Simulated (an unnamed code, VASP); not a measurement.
Bi: VASP beside the unnamed code

```xyz
1
Lattice="-1.9688 1.9688 1.8340 1.9688 -1.9688 1.8340 1.9688 1.9688 -1.8340" Properties=species:S:1:pos:R:3 pbc="T T T"
Bi    0.0000    0.0000    0.0000
```

Change from the starting cell: strain +e along x and -e along y +0.0000, strain +e along z and -e/2 along x and y -0.0467.

Alike in both runs: task single point; functional PBEsol; dispersion D3(BJ); k mesh 16 × 16 × 16; occupations gaussian, width 0.15 eV; no spin polarisation.

```csv
,VASP,unnamed code
version,VASP 6.6.1,unnamed code
potentials or method,"VASP PAW PBE potentials, release 64 (Bi_d)","scalar-relativistic, plane waves, PAW"
plane-wave cutoff (eV),520,420
valence electrons in the cell,15,15
```

VASP gave:

| Quantity | Value |
| --- | --- |
| gap on the k mesh at the Fermi level (eV) | none |
| pressure (GPa) | 0.3 |
| traceless stress, the component that is largest in VASP (GPa) | 0.99 |

**Question.** What did the unnamed code give for the same quantities?

**Answer.** gap on the k mesh at the Fermi level (eV): none; pressure (GPa): 0.3; traceless stress, the component that is largest in VASP (GPa): 1.00.

VASP's potentials were made for PBE, not for PBEsol. A gap of «none» marks a metal or a gap that the smearing closes.

Spin-orbit coupling is off throughout.

Time and hardware:

|  | VASP | unnamed code |
| --- | --- | --- |
| wall time | not given | 11 s |
| run on | 1 core | 1 thread |
| processor | Intel Xeon 8259CL | Arm Neoverse N1 |
| launch command | `mpirun -np 1 vasp_std > vasp.out` | `dft run input.yaml --threads 1 --pin off --max-ram 2048MiB --backend cpu --events-out ev --progress --plain --runs-dir out` |

Each time is that of a single run on a host shared with other jobs, which can slow it. A time includes anything else that the run computed. The unnamed code was a development build. These times show the scale of the cost.
